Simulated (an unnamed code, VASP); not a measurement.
# One calculation of HfN, two programs

Contents of INCAR:

```
PREC     = Accurate       # precision mode
ENCUT    = 640            # plane-wave cutoff, eV
EDIFF    = 1E-6           # SCF threshold, eV
ISMEAR   = 0              # smearing method
SIGMA    = 0.05           # smearing width, eV
LREAL    = False          # projectors in reciprocal space
LASPH    = True           # aspherical terms in the spheres
NELM     = 300            # most SCF steps
ALGO     = Normal         # electronic algorithm
ISIF     = 2              # what is computed and relaxed
LWAVE    = False          # write WAVECAR
LCHARG   = False          # write CHGCAR
LDIPOL   = True         
IDIPOL   = 3            
DIPOL    = 0.5 0.5 0.499
NBANDS   = 48             # bands
GGA_COMPAT= False        
NELMDL   = -8           
AMIX     = 0.1          
BMIX     = 1E-4         
AMIX_MAG = 0.4          
BMIX_MAG = 1E-4         
KPAR     = 4
```

The input KPOINTS:

```
regular mesh
0
Gamma
  21 21 1
```

Contents of POSCAR:

```
HfN
1.0
    3.1947084400      0.0000000000      0.0000000000
   -1.5973542200      2.7666986600      0.0000000000
    0.0000000000      0.0000000000     31.7381083532
N Hf
5 5
Direct
    0.3333333337      0.6666666675      0.3150786395
    0.0000000000      0.0000000000      0.3972659150
    0.6666666663      0.3333333337      0.4794531811
    0.3333333337      0.6666666675      0.5595625110
    0.0000000000      0.0000000000      0.6402391748
    0.6666666663      0.3333333337      0.3561722772
    0.3333333337      0.6666666675      0.4383595434
    0.0000000000      0.0000000000      0.5189099879
    0.6666666663      0.3333333337      0.6010171379
    0.3333333337      0.6666666675      0.6789657971
```

Input for the unnamed code:

```yaml
crystal:
  lattice:
    - [3.19470844, 0.0, 0.0]
    - [-1.59735422, 2.76669866, 0.0]
    - [0.0, 0.0, 31.7381083532]
  atoms:
    - { symbol: "N", position: [0.3333333337, 0.6666666675, 0.3150786395] }
    - { symbol: Hf, position: [0.6666666663, 0.3333333337, 0.3561722772] }
    - { symbol: "N", position: [0.0, 0.0, 0.397265915] }
    - { symbol: Hf, position: [0.3333333337, 0.6666666675, 0.4383595434] }
    - { symbol: "N", position: [0.6666666663, 0.3333333337, 0.4794531811] }
    - { symbol: Hf, position: [0.0, 0.0, 0.5189099879] }
    - { symbol: "N", position: [0.3333333337, 0.6666666675, 0.559562511] }
    - { symbol: Hf, position: [0.6666666663, 0.3333333337, 0.6010171379] }
    - { symbol: "N", position: [0.0, 0.0, 0.6402391748] }
    - { symbol: Hf, position: [0.3333333337, 0.6666666675, 0.6789657971] }
basis:
  ecutwfc: 420.0
  fft_grid_basis: typed
kpoints:
  mp_grid: { grid: [21, 21, 1] }
hamiltonian:
  xc: lda
scf:
  occupations: { method: gaussian, width: 0.05 }
output:
  forces: true
  eigenvalues: true
  band_densities:
    - { e_range: [-2.0, -1.0] }
    - { e_range: [-1.0, -0.5] }
    - { e_range: [-0.5, -0.25] }
    - { e_range: [-0.25, 0.0] }
    - { e_range: [0.0, 0.25] }
    - { e_range: [0.25, 0.5] }
    - { e_range: [0.5, 1.0] }
    - { e_range: [1.0, 1.5] }
  band_residual_tolerance: 1.0e-05
  write_potential: true
  elf: true
  write_density: true
  volumetric_format: npy
efield:
  axis: 3
  dipole_correction: true
  ramp_width: 0.04
checkpoint:
  read: start.run
  write: ck
  compress: false
  write_wavefunctions: false
  write_every: 100000
```

Alike in both runs: task single point; functional LDA; k mesh 21 × 21 × 1; occupations gaussian, width 0.05 eV; no spin polarisation.

```csv
,VASP,unnamed code
version,VASP 6.6.1,unnamed code
potentials or method,"VASP PAW LDA potentials, release 64 (N, Hf_pv)","scalar-relativistic, plane waves, PAW"
plane-wave cutoff (eV),640,420
valence electrons in the cell,75,155
```

|  | VASP | unnamed code | unnamed code less VASP |
| --- | --- | --- | --- |
| gap on the k mesh at the Fermi level (eV) | none | none | - |
| rms of the force components (eV/Å) | 1.606 | 1.583 | -0.0234 |

LDA's correlation is that of Perdew and Zunger in VASP and of Perdew and Wang (1992) in the unnamed code. A gap of «none» marks a metal or a gap that the smearing closes. VASP's potentials hold 75 valence electrons a cell and the unnamed code's 155, so a difference there can come from the potentials and not from the codes. The unnamed code's warnings: published levels not confirmed, xc potential rough in thin density.

Spin-orbit coupling is off throughout.

Cost of the runs:

|  | unnamed code | VASP |
| --- | --- | --- |
| wall time | 104 s | not given |
| run on | 1 thread | 4 cores (one MPI rank each) |
| processor | Intel Xeon 6975P-C (Granite Rapids) | Intel Xeon Platinum 8375C (Ice Lake) |
| launch command | `dft run input.yaml --threads 1 --pin off --max-ram 2211MiB --backend cpu --events-out ev --progress --plain --runs-dir out` | `mpirun -np 4 vasp_std > vasp.out` |

Each time is that of a single run on a host shared with other jobs, which can slow it. A run may also have computed things that aren't shown. The unnamed code was a development build.
